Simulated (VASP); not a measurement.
Wanted: the native input for a VASP 6.6.1 run.

* Task: single point
* Functional: PBE
* Potentials or basis: VASP PAW PBE potentials, release 64 (Mg, Zr_sv, O)
* Cutoff: 520 eV
* k mesh: 4 × 4 × 4
* Occupations: gaussian, width 0.1 eV
* Spin: no spin polarisation
* Dipole correction: no
* Further INCAR settings: ALGO = Normal; EDIFF = 1e-06; NBANDS = 27

The structure of MgZr2O2 lies in POSCAR:

```
MgZr2O2
1.0
    4.4150664200      0.0000000000      0.0000000000
    0.0000000000      4.4150664200      0.0000000000
    0.0000000000      0.0000000000      6.4715403600
Mg Zr O
1 2 2
Direct
    0.5000000000      0.5000000000      0.5000000000
    0.0000000000      0.5000000000      0.5000000000
    0.5000000000      0.0000000000      0.5000000000
    0.0000000000      0.5000000000      0.0000000000
    0.5000000000      0.0000000000      0.0000000000
```

The cell was generated, and may not be a known phase.

The input as run:

INCAR

```
PREC = Accurate ; ENCUT = 520
EDIFF = 1E-6 ; ISMEAR = 0
SIGMA = 0.1 ; LREAL = F
LASPH = T ; NELM = 100
ALGO = Normal ; ISIF = 2
LWAVE = F ; LCHARG = F
GGA = PE ; NBANDS = 27
```

KPOINTS

```
regular mesh
0
Gamma
  4 4 4
```

Potentials or basis: VASP PAW PBE potentials, release 64 (Mg, Zr_sv, O).

Run with:

```console
$ cat potpaw_PBE.64/Mg/POTCAR potpaw_PBE.64/Zr_sv/POTCAR potpaw_PBE.64/O/POTCAR > POTCAR
$ mpirun -np 1 vasp_std > vasp.out
```

It gave:

| Item | Value |
| --- | --- |
| Pressure | 11.7 GPa |
| Band gap on the k mesh | zero (bands 19 and 20 overlap by 0.30 eV) |

Caveat: the stress differs along the axes, from -25 to 30 GPa.

It took 64 s on 1 thread of Intel Xeon 8481C (shared host), peak memory 0.26 GiB.
